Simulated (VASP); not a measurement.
Write the native input for VASP 6.6.1 that does the following.

```yaml
Task: single point
Functional: PBE
Potentials_or_basis: VASP PAW PBE potentials, release 64 (Na_pv, I, N)
Cutoff: 600 eV
k_mesh: 3 × 3 × 2
Occupations: gaussian, width 0.15 eV
Spin: no spin polarisation
Dipole_correction: no
Further_INCAR_settings: ALGO = Normal; EDIFF = 1e-06; NBANDS = 29
```

The structure of Na4IN lies in POSCAR:

```
Na4IN
1.0
    4.4161869297      0.0000000000      0.0000000000
   -2.2080934649      3.8245300690      0.0000000000
    0.0000000000      0.0000000000      7.7322424416
Na I N
4 1 1
Direct
    0.6666666667      0.3333333333      0.1775056880
    0.6666666667      0.3333333333      0.8224943120
    0.3333333333      0.6666666667      0.1779995936
    0.3333333333      0.6666666667      0.8220004064
    0.0000000000      0.0000000000      0.5000000000
    0.0000000000      0.0000000000      0.0000000000
```

The cell was built from a structure type or drawn by symmetry, and may not be a known phase.

These files were run (other wordings do the same):

INCAR

```
SYSTEM = Na4IN
PREC     = Accurate       ! precision mode
ENCUT    = 600            ! plane-wave cutoff, eV
EDIFF    = 1E-6           ! SCF threshold, eV
ISMEAR   = 0              ! smearing method
SIGMA    = 0.15           ! smearing width, eV
LREAL    = .FALSE.        ! projectors in reciprocal space
LASPH    = .TRUE.         ! aspherical terms in the spheres
NELM     = 120            ! most SCF steps
ALGO     = Normal         ! electronic algorithm
ISIF     = 2              ! what is computed and relaxed
LWAVE    = .FALSE.        ! write WAVECAR
LCHARG   = .TRUE.         ! write CHGCAR
GGA      = PE             ! functional
LELF     = .TRUE.         ! ELF
LVHAR    = .TRUE.       
NBANDS   = 29             ! bands
GGA_COMPAT= .FALSE.
```

KPOINTS

```
Automatic mesh
0
G
  3 3 2
  0 0 0
```

Potentials or basis: VASP PAW PBE potentials, release 64 (Na_pv, I, N).

Run with:

```bash
$ cat potpaw_PBE.64/Na_pv/POTCAR potpaw_PBE.64/I/POTCAR potpaw_PBE.64/N/POTCAR > POTCAR
$ mpirun -np 1 vasp_std > vasp.out
```

It gave:

| Quantity | Value |
| --- | --- |
| Pressure | 0.0 GPa |
| Largest force | 0.058 eV/Å |
| Band gap on the k mesh | zero (bands 20 and 21 overlap by 0.18 eV) |

Caveat: the k points lie up to 0.55 Å⁻¹ apart; spin-orbit coupling is left out, which moves the levels of the heavy elements.

It took 19 s on 1 thread of Intel(R) Xeon(R) 6975P-C (Granite Rapids), on a shared host, peak memory 0.27 GiB.
